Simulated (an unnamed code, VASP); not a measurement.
## Two plane-wave programs on TiSi2

The input POSCAR:

```
TiSi2
1.0
    0.0000000000      4.1717003661      4.3189950295
    2.4209565065      0.0000000000      4.3189950295
    2.4209565065      4.1717003661      0.0000000000
Ti Si
2 4
Direct
    0.7500000000      0.7500000000      0.7500000000
    0.5000000000      0.5000000000      0.5000000000
    0.4125656100      0.0874343900      0.4125656100
    0.0874343900      0.4125656100      0.0874343900
    0.1625656100      0.8374343900      0.1625656100
    0.8374343900      0.1625656100      0.8374343900
```

The input INCAR.step1:

```
PREC = Accurate
ENCUT = 520
ISMEAR = -1
SIGMA = 0.05
LREAL = False
LASPH = True
NELM = 80
NBANDS = 29
GGA = PE
ALGO = Normal
EDIFF = 1E-4
LWAVE = True
LCHARG = False
```

Contents of INCAR.step2:

```
PREC = Accurate
ENCUT = 520
EDIFF = 1E-6
ISMEAR = -1
SIGMA = 0.05
LREAL = False
LASPH = True
NELM = 80
ALGO = Normal
ISIF = 2
LWAVE = False
LCHARG = False
METAGGA = R2SCAN
LMIXTAU = True
NBANDS = 29
ISTART = 1
```

File KPOINTS:

```
regular mesh
0
Gamma
  7 7 7
```

File input.yaml:

```yaml
crystal:
  lattice:
    - [0.0, 4.1717003661, 4.3189950295]
    - [2.4209565065, 0.0, 4.3189950295]
    - [2.4209565065, 4.1717003661, 0.0]
  atoms:
    - { symbol: Ti, position: [0.75, 0.75, 0.75] }
    - { symbol: Ti, position: [0.5, 0.5, 0.5] }
    - { symbol: Si, position: [0.41256561, 0.08743439, 0.41256561] }
    - { symbol: Si, position: [0.08743439, 0.41256561, 0.08743439] }
    - { symbol: Si, position: [0.16256561, 0.83743439, 0.16256561] }
    - { symbol: Si, position: [0.83743439, 0.16256561, 0.83743439] }
hamiltonian:
  xc: r2scan
  pseudopotentials: { kind: paw }
kpoints:
  mp_grid: { grid: [7, 7, 7] }
scf:
  occupations: { method: fermi_dirac, width: 0.05 }
output:
  forces: true
  stress: true
  eigenvalues: true
```

Alike in both runs: task single point; functional r2SCAN; k mesh 7 × 7 × 7; occupations fermi-dirac, width 0.05 eV; no spin polarisation.

|  | VASP | unnamed code |
| --- | --- | --- |
| version | VASP 6.6.1 | unnamed code |
| potentials or method | VASP PAW PBE potentials, release 64 (Ti_sv, Si) | unnamed-code PAW |
| plane-wave cutoff (eV) | 520 | 500 |
| valence electrons in the cell | 40 | 40 |

```tsv
	VASP	unnamed code	unnamed code less VASP
gap on the k mesh at the Fermi level (eV)	none	none	-
pressure (GPa)	-5.4	-5.6	-0.27
traceless stress, the component that is largest in VASP (GPa)	-0.61	-0.56	+0.048
rms of the force components (eV/Å)	0.021	0.018	-0.0034
```

VASP's potentials were made for PBE, not for r2SCAN. Atom by atom the forces differ by 0.003 eV/Å (rms over components). A gap of «none» marks a metal or a gap that the smearing closes.

Time and hardware:

- unnamed code: 13 s of wall time on 1 thread of an Intel Xeon at 2.3 GHz, started by `dft run input.yaml --threads 1 --pin off --max-ram 3584MiB --backend cpu --events-out ev --progress --plain --runs-dir out`.

Each time is that of a single run on a host shared with other jobs, which can slow it. A run may also have computed things that aren't shown. The unnamed code was a development build. These times show the scale of the cost.
